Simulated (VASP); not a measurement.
TaSeF: single point with PBE+D3(BJ)

Crystal: TaSeF.

```xyz
3
Lattice="3.1774 0.0000 0.0000 -1.5887 2.7517 0.0000 0.0000 0.0000 3.6760" Properties=species:S:1:pos:R:3 pbc="T T T"
Ta    1.5887    0.9172    1.3088
Se    0.0000    0.0000    0.0000
F     0.0000    1.8345    1.7745
```

```json
{"Program": "VASP 6.6.1", "Task": "single point", "Functional": "PBE", "Dispersion": "D3(BJ)", "Potentials or basis": "VASP PAW PBE potentials, release 64 (Ta_pv, Se, F)", "Cutoff": "520 eV", "k mesh": "6 × 6 × 6", "Occupations": "gaussian, width 0.1 eV", "Spin": "collinear spin", "Starting moments": "[1.0, 0.0, 0.0] μB", "Dipole correction": "no", "Further INCAR settings": "ALGO = Normal; EDIFF = 1e-07; NBANDS = 23"}
```

```
Pressure                                              : 149.4 GPa
Largest force                                         : 10.670 eV/Å
Band gap on the k mesh                                : zero (filled and empty bands overlap)
Net moment                                            : 0.00 μB per cell
Valence electrons inside the program's atomic spheres : Ta 9.66; Se 4.43; F 6.32
Dispersion energy per atom                            : -0.524 eV
```

Forces on the atoms (eV/Å):
```
Ta    0.000   0.000   4.650
Se    0.000   0.000 -10.670
F     0.000   0.000   6.020
```

Stress tensor (GPa, compression positive):
```
164.73   0.00   0.00
  0.00 164.73   0.00
  0.00   0.00 118.80
```

Levels at points of the mesh, in eV from the Fermi level:
Spin up:
```
           k point  band 8  band 9  band 10  band 11  band 12  band 13  band 14  band 15  band 16  band 17
(0.00, 0.00, 0.00)  -12.43   -4.84    -2.80    -2.80    -0.81    -0.81    -0.15     3.58     5.47     5.47
(0.50, 0.00, 0.00)  -11.24   -8.76    -5.76    -4.97    -2.58     0.56     0.93     3.80     5.38     7.07
(0.00, 0.00, 0.50)  -10.27   -8.13    -3.68    -3.68    -1.37    -1.37     0.11     5.81     5.81     6.91
(0.50, 0.00, 0.50)  -11.80   -6.53    -5.85    -5.71     0.44     1.13     1.14     3.57     5.21     6.07
```
Spin down:
| k point | band 10 | band 11 | band 12 | band 13 | band 14 | band 15 |
| --- | --- | --- | --- | --- | --- | --- |
| (0.00, 0.00, 0.00) | -2.80 | -2.80 | -0.81 | -0.81 | -0.15 | 3.58 |
| (0.50, 0.00, 0.00) | -5.76 | -4.97 | -2.58 | 0.56 | 0.93 | 3.80 |
| (0.00, 0.00, 0.50) | -3.68 | -3.68 | -1.37 | -1.37 | 0.11 | 5.81 |
| (0.50, 0.00, 0.50) | -5.85 | -5.71 | 0.44 | 1.13 | 1.14 | 3.57 |

It took 20 s on 1 thread of Intel(R) Xeon(R) 6975P-C (Granite Rapids), with other jobs on the host, peak memory 0.19 GiB.

Caveat: the k points lie up to 0.38 Å⁻¹ apart, too coarse for converged energies and pressures of a metal; spin-orbit coupling is left out, which moves the levels of the heavy elements; forces of over 1 eV/Å act on the atoms, so gaps and moduli don't describe the material at rest.
